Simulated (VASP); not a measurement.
Crystal: CmIr2.

```
Ir Cm
1.0
     0.00000    3.78050    3.78050
     3.78050    0.00000    3.78050
     3.78050    3.78050    0.00000
Ir Cm
4 2
Direct
  0.12500 0.12500 0.12500
  0.62500 0.12500 0.12500
  0.12500 0.12500 0.62500
  0.12500 0.62500 0.12500
  0.50000 0.50000 0.50000
  0.75000 0.75000 0.75000
```

Base run:

```yaml
Program: VASP 6.6.1
Functional: PBE
Potentials_or_basis: VASP PAW PBE potentials, release 64 (Ir, Cm)
Cutoff: 520 eV
k_mesh: 5 × 5 × 5
Occupations: fermi-dirac, width 0.1 eV
Spin: collinear spin
Starting_moments: "[0.659, 0.659, 0.659, 0.659, 4.612, 4.612] μB"
Fixed_moment: 11.86 μB
```

Its results: pressure 5.0 GPa; site moments Ir -0.43; Cm +6.58 μB.

Q: The run is repeated on the same cell with these changes: fixed moment from 11.86 μB to 7.11 μB; moments at the start from [0.66, 0.66, 0.66, 0.66, 4.61, 4.61] to [0.4, 0.4, 0.4, 0.4, 2.76, 2.76]. What comes out?

A: Pressure 5.7 GPa; site moments Ir -1.08; Cm +5.76 μB.

Caveats: the magnetic or orbital state may not be the lowest; the cell stands under pressure; the total moment is fixed, so each spin has its own Fermi level and the state may be an excited one.

Run times: of two timed runs behind this (PBE single point; inputs of 6 atoms), the shorter took 3.1 min of wall time and the longer 3.6 min, on one MPI rank of Intel Xeon 6975P-C (Granite Rapids). Launch command: `mpirun -np 1 vasp_std > vasp.out`. The hosts were shared with other jobs.
